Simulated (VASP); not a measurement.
# Sc (Fd-3m) in VASP: further runs

Sc is run at these levels: PBE; tasks: single point.

Program: VASP 6.6.1. These are calculated values, not measurements. Logs are shortened: lines on timing, memory, paths and dates and some standing lists are left out, and cuts for length are marked.

### Step 1. The cell of the first run

The structure is cubic, space group Fd-3m (No. 227). Conventional cell: a = 6.355 Å, b = 6.355 Å, c = 6.355 Å, α = 90.00°, β = 90.00°, γ = 90.00°. Sc (site symmetry -43m) has 4 Sc at 2.75 Å within 3.6 Å.

This isn't the form of Sc at room conditions, which is hcp.

### Step 2. Single point, PBE (32.08 Å³/atom)

INCAR reads:

```
PREC = Accurate ; ENCUT = 520
EDIFF = 1E-6 ; ISMEAR = -1
SIGMA = 0.08 ; LREAL = False
LASPH = True ; NELM = 60
ALGO = Normal ; ISIF = 2
LWAVE = False ; LCHARG = False
GGA = PE ; NBANDS = 18
```

KPOINTS reads:

```
regular mesh
0
Gamma
  12 12 12
```

POSCAR reads:

```
Sc
1.0
    0.0000000000      3.1774730240      3.1774730240
    3.1774730240      0.0000000000      3.1774730240
    3.1774730240      3.1774730240      0.0000000000
Sc
2
Direct
   -0.1250000000     -0.1250000000     -0.1250000000
    0.1250000000      0.1250000000      0.1250000000
```

Potentials or basis: VASP PAW PBE potentials, release 64 (Sc_sv).

Launch:

```bash
$ cat potpaw_PBE.64/Sc_sv/POTCAR > POTCAR
$ mpirun -np 1 vasp_std > vasp.out
```

OUTCAR:

```text
PREC = Accurate
   ENCUT = 520
   EDIFF = 1E-6
   ISMEAR = -1
   LREAL = False
   LASPH = True
   NELM = 60
   ISIF = 2
   GGA = PE

 ion  position               nearest neighbor table
   1  0.875  0.875  0.875-   2 2.75   2 2.75   2 2.75   2 2.75
   2  0.125  0.125  0.125-   1 2.75   1 2.75   1 2.75   1 2.75

  LATTYP: Found a face centered cubic cell.
 ALAT       =     6.3549460480

  Lattice vectors:

 A1 = (   0.0000000000,   3.1774730240,   3.1774730240)
 A2 = (   3.1774730240,   0.0000000000,   3.1774730240)
 A3 = (   3.1774730240,   3.1774730240,   0.0000000000)

Analysis of symmetry for initial positions (statically):
=====================================================================
 Subroutine PRICEL returns:
 Original cell was already a primitive cell.

 Routine SETGRP: Setting up the symmetry group for a
 face centered cubic supercell.

 Subroutine GETGRP returns: Found 48 space group operations
 (whereof 12 operations were pure point group operations)
 out of a pool of 48 trial point group operations.

The static configuration has the point symmetry D_3d.
 The point group associated with its full space group is O_h .

Analysis of symmetry for dynamics (positions and initial velocities):
=====================================================================
 Subroutine PRICEL returns:
 Original cell was already a primitive cell.

 Routine SETGRP: Setting up the symmetry group for a
 face centered cubic supercell.

 Subroutine GETGRP returns: Found 48 space group operations
 (whereof 12 operations were pure point group operations)
 out of a pool of 48 trial point group operations.

The dynamic configuration has the point symmetry D_3d.
 The point group associated with its full space group is O_h .

 Subroutine INISYM returns: Found 48 space group operations
 (whereof 12 operations are pure point group operations),
 and found     1 'primitive' translations

----------------------------------------------------------------------------------------

                                     Primitive cell

  volume of cell :      64.1617

  direct lattice vectors                    reciprocal lattice vectors
     0.000000000  3.177473024  3.177473024    -0.157357748  0.157357748  0.157357748
     3.177473024  0.000000000  3.177473024     0.157357748 -0.157357748  0.157357748
     3.177473024  3.177473024  0.000000000     0.157357748  0.157357748 -0.157357748

  length of vectors
     4.493625445  4.493625445  4.493625445     0.272551615  0.272551615  0.272551615

  position of ions in fractional coordinates (direct lattice)
     0.875000000  0.875000000  0.875000000
     0.125000000  0.125000000  0.125000000

  ion indices of the primitive-cell ions
   primitive index   ion index
                 1           1
                 2           2

----------------------------------------------------------------------------------------

 KPOINTS: regular mesh

Automatic generation of k-mesh.
 Grid dimensions read from file:
 generate k-points for:   12   12   12

 Generating k-lattice:

  Cartesian coordinates                     Fractional coordinates (reciprocal lattice)
    -0.013113146  0.013113146  0.013113146     0.083333333  0.000000000  0.000000000
     0.013113146 -0.013113146  0.013113146     0.000000000  0.083333333  0.000000000
     0.013113146  0.013113146 -0.013113146     0.000000000  0.000000000  0.083333333

  Length of vectors
     0.022712635  0.022712635  0.022712635

  Shift w.r.t. Gamma in fractional coordinates (k-lattice)
     0.000000000  0.000000000  0.000000000

 Subroutine IBZKPT returns following result:
 ===========================================

 Found     72 irreducible k-points:

 Following reciprocal coordinates:
            Coordinates               Weight
  0.000000  0.000000  0.000000      1.000000
  0.083333  0.000000  0.000000      8.000000
  0.166667  0.000000  0.000000      8.000000
  0.250000  0.000000  0.000000      8.000000
  0.333333  0.000000  0.000000      8.000000
  0.416667  0.000000  0.000000      8.000000
[... 16 lines left out ...]
  0.500000  0.166667  0.000000     24.000000
 -0.416667  0.166667  0.000000     24.000000
 [... further k-points ...]
   k-points           NKPTS =     72   k-points in BZ     NKDIM =     72   number of bands    NBANDS=     18
   number of dos      NEDOS =    301   number of ions     NIONS =      2
   total plane-waves  NPLWV =  46656
   dimension x,y,z NGX =    36 NGY =   36 NGZ =   36
   dimension x,y,z NGXF=    72 NGYF=   72 NGZF=   72
   ions per type =               2
   NGX,Y,Z   is equivalent  to a cutoff of  13.32, 13.32, 13.32 a.u.
   NGXF,Y,Z  is equivalent  to a cutoff of  26.64, 26.64, 26.64 a.u.
 SYSTEM =  unknown system
   PREC   = accura    normal or accurate (medium, high low for compatibility)
   ISTART =      0    job   : 0-new  1-cont  2-samecut
   ICHARG =      2    charge: 1-file 2-atom 10-const
   ISPIN  =      1    spin polarized calculation?
   LNONCOLLINEAR =      F non collinear calculations
   LSORBIT =      F    spin-orbit coupling
   LASPH  =      T    aspherical Exc in radial PAW
   ENCUT  =  520.0 eV  38.22 Ry    6.18 a.u.   8.36  8.36  8.36*2*pi/ulx,y,z
   NELM   =     60;   NELMIN=  2; NELMDL= -5     # of ELM steps
   EDIFF  = 0.1E-05   stopping-criterion for ELM
   LREAL  =      F    real-space projection
   EDIFFG = 0.1E-04   stopping-criterion for IOM
   NSW    =      0    number of steps for IOM
   IBRION =     -1    ionic relax: 0-MD 1-quasi-New 2-CG
   NFREE  =      0    steps in history (QN), initial steepest desc. (CG)
   ISIF   =      2    stress and relaxation
   ISYM   =      2    0-nonsym 1-usesym 2-fastsym
   POTIM  = 0.5000    time-step for ionic-motion
   TEBEG  =    0.0;   TEEND  =   0.0 temperature during run
   PSTRESS=    0.0 pullay stress
   NELECT =      22.0000    total number of electrons
   NUPDOWN=      -1.0000    fix difference up-down
   EMIN   =  10.00;   EMAX   =-10.00  energy-range for DOS
   EFERMI =   0.00;   METHOD = LEGACY
   ISMEAR =    -1;   SIGMA  =   0.08  broadening in eV -4-tet -1-fermi 0-gaus
   EFERMI_NEDOS =   21; number of points for ismear=-14 and -15
   IALGO  =     38    algorithm
   IMIX   =      4    mixing-type and parameters
     AMIX     =   0.40;   BMIX     =  1.00
     AMIX_MAG =   1.60;   BMIX_MAG =  1.00
  volume/ion in A,a.u.               =      32.08       216.49
  Fermi-wavevector in a.u.,A,eV,Ry     =   1.145840  2.165323 17.863750  1.312949
  Thomas-Fermi vector in A             =   2.282526
   LORBIT       =      0    0 simple, 1 ext, 2 COOP (PROOUT), +10 PAW based schemes
   GGA     = PE    functional components
   LHFCALC =     F    Hartree Fock is set to
   AEXX    =    0.0000 exact exchange contribution
   IVDW    =     0    specifies the selected vdW correction
   LEPSILON=     F    determine dielectric tensor
   LRPA    =     F    only Hartree local field effects (RPA)
 non-spin polarized calculation
  energy-cutoff  :      520.00
  volume of cell :       64.16
 maximum number of plane-waves:      1759
 NGX is ok and might be reduce to    36

 number of electron      22.0000002 magnetization

 Free energy of the ion-electron system (eV)
  ---------------------------------------------------
  ext. energy  EPLUGINS =         0.00000000
  ---------------------------------------------------
  free energy    TOTEN  =        -8.56032876 eV

  energy without entropy =       -8.45888703  energy(sigma->0) =       -8.50960790

 E-fermi :   2.0862     XC(G=0):  -8.6606

 val. band max:        2.0813700736   @ k =   0.2500   0.0833   0.0000
 cond. band min:       2.0922205231   @ k =   0.3333   0.0833   0.0000
 fundamental gap:      0.0108504494
 Fermi energy:         2.0862315796

 k-point     1 :       0.0000    0.0000    0.0000
  band No.  band energies     occupation
      1     -47.7816      2.00000
      2     -47.5068      2.00000
      3     -26.5727      2.00000
      4     -26.5727      2.00000
      5     -26.5727      2.00000
      6     -26.1023      2.00000
[... 10 lines left out ...]
     17       3.7878      0.00000
     18       5.7705      0.00000

 k-point     2 :       0.0833    0.0000    0.0000
  band No.  band energies     occupation
      1     -47.7782      2.00000
      2     -47.5104      2.00000
      3     -26.5768      2.00000
      4     -26.5768      2.00000
      5     -26.5726      2.00000
      6     -26.1032      2.00000
[... 10 lines left out ...]
     17       3.7797      0.00000
     18       5.7638      0.00000

 k-point     3 :       0.1667    0.0000    0.0000
  band No.  band energies     occupation
      1     -47.7682      2.00000
      2     -47.5205      2.00000
      3     -26.5876      2.00000
      4     -26.5876      2.00000
      5     -26.5724      2.00000
      6     -26.1056      2.00000
[... 10 lines left out ...]
     17       3.7848      0.00000
     18       5.7388      0.00000

 k-point     4 :       0.2500    0.0000    0.0000
  band No.  band energies     occupation
      1     -47.7531      2.00000
      2     -47.5359      2.00000
      3     -26.6017      2.00000
      4     -26.6017      2.00000
      5     -26.5723      2.00000
      6     -26.1086      2.00000
[... 10 lines left out ...]
     17       3.8783      0.00000
     18       5.6831      0.00000

 k-point     5 :       0.3333    0.0000    0.0000
  band No.  band energies     occupation
      1     -47.7354      2.00000
      2     -47.5538      2.00000
      3     -26.6150      2.00000
      4     -26.6150      2.00000
      5     -26.5726      2.00000
      6     -26.1112      2.00000
[... 10 lines left out ...]
     17       4.0928      0.00000
     18       5.5837      0.00000

 k-point     6 :       0.4167    0.0000    0.0000
  band No.  band energies     occupation
      1     -47.7199      2.00000
      2     -47.5695      2.00000
      3     -26.6244      2.00000
      4     -26.6244      2.00000
      5     -26.5731      2.00000
      6     -26.1128      2.00000
[... 10 lines left out ...]
     17       4.3456      0.00000
     18       5.4507      0.00000

 k-point     7 :       0.5000    0.0000    0.0000
  band No.  band energies     occupation
      1     -47.7134      2.00000
      2     -47.5761      2.00000
      3     -26.6277      2.00000
      4     -26.6277      2.00000
      5     -26.5733      2.00000
      6     -26.1134      2.00000
[... 10 lines left out ...]
     17       4.4724      0.00000
     18       5.3728      0.00000

 k-point     8 :       0.0833    0.0833    0.0000
  band No.  band energies     occupation
      1     -47.7770      2.00000
      2     -47.5116      2.00000
      3     -26.5817      2.00000
      4     -26.5817      2.00000
      5     -26.5651      2.00000
      6     -26.1110      2.00000
[... 10 lines left out ...]
     17       3.7970      0.00000
     18       5.7159      0.00000
[... 229 lines left out ...]
     17       3.8479      0.00000
     18       5.5035      0.00000

 k-point    20 :       0.2500    0.1667    0.0000
  band No.  band energies     occupation
      1     -47.7516      2.00000
      2     -47.5374      2.00000
      3     -26.6199      2.00000
      4     -26.6190      2.00000
      5     -26.5290      2.00000
      6     -26.1515      2.00000
[... 10 lines left out ...]
     17       3.9379      0.00000
     18       5.3696      0.00000

 k-point    21 :       0.3333    0.1667    0.0000
  band No.  band energies     occupation
      1     -47.7355      2.00000
      2     -47.5537      2.00000
      3     -26.6373      2.00000
      4     -26.6320      2.00000
      5     -26.5173      2.00000
      6     -26.1646      2.00000
[... 10 lines left out ...]
     17       4.1478      0.00000
     18       5.2349      0.00000

 k-point    22 :       0.4167    0.1667    0.0000
  band No.  band energies     occupation
      1     -47.7178      2.00000
      2     -47.5716      2.00000
      3     -26.6540      2.00000
      4     -26.6405      2.00000
      5     -26.5081      2.00000
      6     -26.1745      2.00000
[... 10 lines left out ...]
     17       4.3752      0.00000
     18       5.1651      0.00000

 k-point    23 :       0.5000    0.1667    0.0000
  band No.  band energies     occupation
      1     -47.7042      2.00000
      2     -47.5853      2.00000
      3     -26.6661      2.00000
      4     -26.6427      2.00000
      5     -26.5038      2.00000
      6     -26.1790      2.00000
[... 10 lines left out ...]
     17       4.3584      0.00000
     18       5.3342      0.00000

 k-point    24 :      -0.4167    0.1667    0.0000
  band No.  band energies     occupation
      1     -47.7023      2.00000
      2     -47.5873      2.00000
      3     -26.6706      2.00000
      4     -26.6381      2.00000
      5     -26.5063      2.00000
      6     -26.1762      2.00000
[... 10 lines left out ...]
     17       4.3818      0.00000
     18       5.2056      0.00000

 [... further k-points ...]

------------------------ aborting loop because EDIFF is reached ----------------------------------------

  FORCE on cell =-STRESS in cart. coord.  units (eV):
  Direction    XX          YY          ZZ          XY          YZ          ZX
  --------------------------------------------------------------------------------------
  -------------------------------------------------------------------------------------
  Total        0.3653465      0.3653465      0.3653465     -0.0000000     -0.0000000      0.0000000
  in kB        9.1230460      9.1230460      9.1230460     -0.0000000     -0.0000000      0.0000000
  external PRESSURE =       9.1230460 kB  Pullay stress =       0.0000000 kB

 VOLUME and BASIS-vectors are now :
 -----------------------------------------------------------------------------
  energy-cutoff  :      520.00
  volume of cell :       64.16
      direct lattice vectors                 reciprocal lattice vectors
     0.000000000  3.177473024  3.177473024    -0.157357748  0.157357748  0.157357748
     3.177473024  0.000000000  3.177473024     0.157357748 -0.157357748  0.157357748
     3.177473024  3.177473024  0.000000000     0.157357748  0.157357748 -0.157357748

 POSITION                                       TOTAL-FORCE (eV/Angst)
 -----------------------------------------------------------------------------------
      5.56058      5.56058      5.56058         0.000000     -0.000000      0.000000
      0.79437      0.79437      0.79437        -0.000000      0.000000     -0.000000
 -----------------------------------------------------------------------------------
    total drift:                                0.000000      0.000000      0.000000

  FREE ENERGIE OF THE ION-ELECTRON SYSTEM (eV)
  ---------------------------------------------------
  free  energy   TOTEN  =        -8.5603287614 eV

  energy  without entropy=       -8.4588870295  energy(sigma->0) =       -8.50960790
```

Run time: 1.9 min. Hardware: 1 thread of Intel Xeon (Emerald Rapids), shared host; peak memory 0.23 GiB.

What came out:

| Quantity | Value |
| --- | --- |
| Free energy | -8.5603 eV |
| Pressure | 0.9 GPa |
| Band gap on the k mesh | zero (bands 11 and 12 overlap by 0.65 eV) |

Levels at points of the mesh, in eV from the Fermi level:
```tsv
k point	band 9	band 10	band 11	band 12	band 13	band 14
(0.00, 0.00, 0.00)	-4.16	-0.02	-0.02	0.26	0.26	0.26
(0.50, 0.00, 0.00)	-1.80	-1.02	-0.06	-0.06	0.37	0.37
(0.50, 0.50, 0.00)	-1.12	-1.12	-0.09	-0.09	0.49	0.49
```

### Step 3. Single point, PBE (20.92 Å³/atom)

This run uses another cell than the first one, of 20.92 Å³/atom.

INCAR reads:

```
SYSTEM = Sc
ALGO     = Normal         ! electronic algorithm
EDIFF    = 1E-6           ! SCF threshold, eV
ENCUT    = 520            ! plane-wave cutoff, eV
GGA      = PE             ! functional
ISIF     = 2              ! what is computed and relaxed
ISMEAR   = -1             ! smearing method
LASPH    = .True.         ! aspherical terms in the spheres
LCHARG   = .True.         ! write CHGCAR
LELF     = .True.         ! ELF
LREAL    = .False.        ! projectors in reciprocal space
LVHAR    = .True.       
LWAVE    = .False.        ! write WAVECAR
NBANDS   = 18             ! bands
NELM     = 60             ! most SCF steps
PREC     = Accurate       ! precision mode
SIGMA    = 0.08           ! smearing width, eV
```

KPOINTS reads:

```
k-points
0
Gamma
  12 12 12
  0 0 0
```

POSCAR reads:

```
Sc
1.0
    0.0000000000      2.7555164827      2.7555164827
    2.7555164827      0.0000000000      2.7555164827
    2.7555164827      2.7555164827      0.0000000000
Sc
2
Direct
   -0.1250000000     -0.1250000000     -0.1250000000
    0.1250000000      0.1250000000      0.1250000000
```

Potentials or basis: VASP PAW PBE potentials, release 64 (Sc_sv).

Launch:

```bash
$ cat potpaw_PBE.64/Sc_sv/POTCAR > POTCAR
$ mpirun -np 1 vasp_std > vasp.out
```

Run time: 25 s. Hardware: 1 thread of Intel Xeon 6975P-C (Granite Rapids), shared host; peak memory 0.19 GiB.

Results (log left out):

```
Free energy            : -7.9544 eV
Pressure               : 8.9 GPa
Band gap on the k mesh : zero (bands 11 and 12 overlap by 1.37 eV)
```

Levels at points of the mesh, in eV from the Fermi level:
```tsv
k point	band 7	band 8	band 9	band 10	band 11	band 12	band 13	band 14	band 15	band 16
(0.00, 0.00, 0.00)	-27.39	-27.39	-4.82	-0.65	-0.65	0.39	0.39	0.39	2.48	2.48
(0.50, 0.00, 0.00)	-27.19	-27.19	-1.71	-1.34	-0.66	-0.66	0.31	0.31	1.40	3.63
(0.50, 0.50, 0.00)	-26.99	-26.99	-2.23	-2.23	0.43	0.43	1.31	1.31	2.14	2.14
```

Caveat: the cell stands under pressure.

### Step 4. Single point, PBE (18.13 Å³/atom)

This run uses another cell than the first one, of 18.13 Å³/atom.

INCAR reads:

```
SYSTEM = Sc
PREC     = Accurate       ! precision mode
ENCUT    = 520            ! plane-wave cutoff, eV
EDIFF    = 1E-7           ! SCF threshold, eV
ISMEAR   = -1             ! smearing method
SIGMA    = 0.08           ! smearing width, eV
LREAL    = .FALSE.        ! projectors in reciprocal space
LASPH    = .TRUE.         ! aspherical terms in the spheres
NELM     = 100            ! most SCF steps
ALGO     = Normal         ! electronic algorithm
ISIF     = 2              ! what is computed and relaxed
LWAVE    = .FALSE.        ! write WAVECAR
LCHARG   = .TRUE.         ! write CHGCAR
GGA      = PE             ! functional
LELF     = .TRUE.         ! ELF
LVHAR    = .TRUE.       
NBANDS   = 18             ! bands
```

KPOINTS reads:

```
regular mesh
0
G
  12 12 12
  0 0 0
```

POSCAR reads:

```
Sc
1.0
    0.0000000000      2.6271631527      2.6271631527
    2.6271631527      0.0000000000      2.6271631527
    2.6271631527      2.6271631527      0.0000000000
Sc
2
Direct
   -0.1250000000     -0.1250000000     -0.1250000000
    0.1250000000      0.1250000000      0.1250000000
```

Launch:

```bash
$ cat potpaw_PBE.64/Sc_sv/POTCAR > POTCAR
$ mpirun -np 1 vasp_std > vasp.out
```

Wall time 35 s (1 thread of Intel Xeon Platinum 8488C (Sapphire Rapids), shared host); peak memory 0.18 GiB.

Results (log left out):

| Item | Value |
| --- | --- |
| Free energy | -7.5379 eV |
| Pressure | 16.0 GPa |
| Band gap on the k mesh | zero (bands 11 and 12 overlap by 1.59 eV) |

Levels at points of the mesh, in eV from the Fermi level:
```tsv
k point	band 7	band 8	band 9	band 10	band 11	band 12	band 13	band 14	band 15	band 16
(0.00, 0.00, 0.00)	-27.18	-27.18	-5.06	-1.02	-1.02	0.38	0.38	0.38	2.82	2.82
(0.50, 0.00, 0.00)	-26.89	-26.89	-2.09	-1.17	-1.00	-1.00	0.17	0.17	1.83	4.13
(0.50, 0.50, 0.00)	-26.59	-26.59	-2.79	-2.79	0.28	0.28	1.99	1.99	2.20	2.20
```

Caveat: the cell stands under pressure.

### Step 5. The runs side by side

```csv
cell,gap on the mesh (eV),pressure (GPa)
"a = 4.494 Å, angles 60.0°, 2 atoms",none,0.9
"a = 3.897 Å, angles 60.0°, 2 atoms",none,8.9
"a = 3.715 Å, angles 60.0°, 2 atoms",none,16.0
```

Alike in all rows: task single point; level PBE; potentials or basis VASP PAW PBE potentials, release 64 (Sc_sv); no spin polarisation; k mesh 12 × 12 × 12; cutoff (eV) 520; smearing fermi-dirac 0.08 eV.

Caveats: the cell stands under pressure (at least some runs).

Absolute energies hang on the potentials; compare differences alone.

The gap in the log of VASP goes by the Fermi energy; the results here count the filled bands.